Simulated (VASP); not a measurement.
Set up this calculation in VASP 6.6.1, as the native input.

```
Task                   : single point
Functional             : PBEsol
Potentials or basis    : VASP PAW PBE potentials, release 64 (Tl_d, Pt)
Cutoff                 : 500 eV
k mesh                 : 6 × 6 × 10
Occupations            : gaussian, width 0.1 eV
Spin                   : no spin polarisation
Dipole correction      : no
Further INCAR settings : ALGO = Normal; EDIFF = 1e-06; NBANDS = 44
```

The structure of TlPt lies in POSCAR:

```
TlPt
1.0
    6.7580001391      0.0000000000      0.0000000000
   -3.3790000695      5.8525997992      0.0000000000
    0.0000000000      0.0000000000      3.8517080000
Tl Pt
3 3
Direct
    0.0000000000      0.5000000000      0.0000000000
    0.5000000000      0.0000000000      0.0000000000
    0.5000000000      0.5000000000      0.0000000000
    0.0000000000      0.0000000000      0.0000000000
    0.6666666700      0.3333333300      0.5000000000
    0.3333333300      0.6666666700      0.5000000000
```

One way to write it, as run:

INCAR

```
SYSTEM = TlPt
ALGO = Normal ; EDIFF = 1E-6
ENCUT = 500 ; GGA = PS
GGA_COMPAT = .False. ; ISIF = 2
ISMEAR = 0 ; LASPH = .True.
LCHARG = .False. ; LREAL = .False.
LWAVE = .False. ; NBANDS = 44
NELM = 120 ; PREC = Accurate
SIGMA = 0.1
```

KPOINTS

```
k-points
0
Gamma
  6 6 10
  0 0 0
```

Potentials or basis: VASP PAW PBE potentials, release 64 (Tl_d, Pt).

Run with:

```sh
$ cat potpaw_PBE.64/Tl_d/POTCAR potpaw_PBE.64/Pt/POTCAR > POTCAR
$ mpirun -np 1 vasp_std > vasp.out
```

It gave:

```yaml
Pressure: -4.6 GPa
Band_gap_on_the_k_mesh: zero (an odd number of electrons rules out a gap without spin polarisation)
```

Caveat: the cell stands under tension; the PAW data sets were made with another functional, which shifts forces and pressure a little; spin-orbit coupling is left out, which moves the levels of the heavy elements.

Wall time 2.8 min on 1 thread of Intel Xeon 8481C (shared host), peak memory 0.38 GiB.
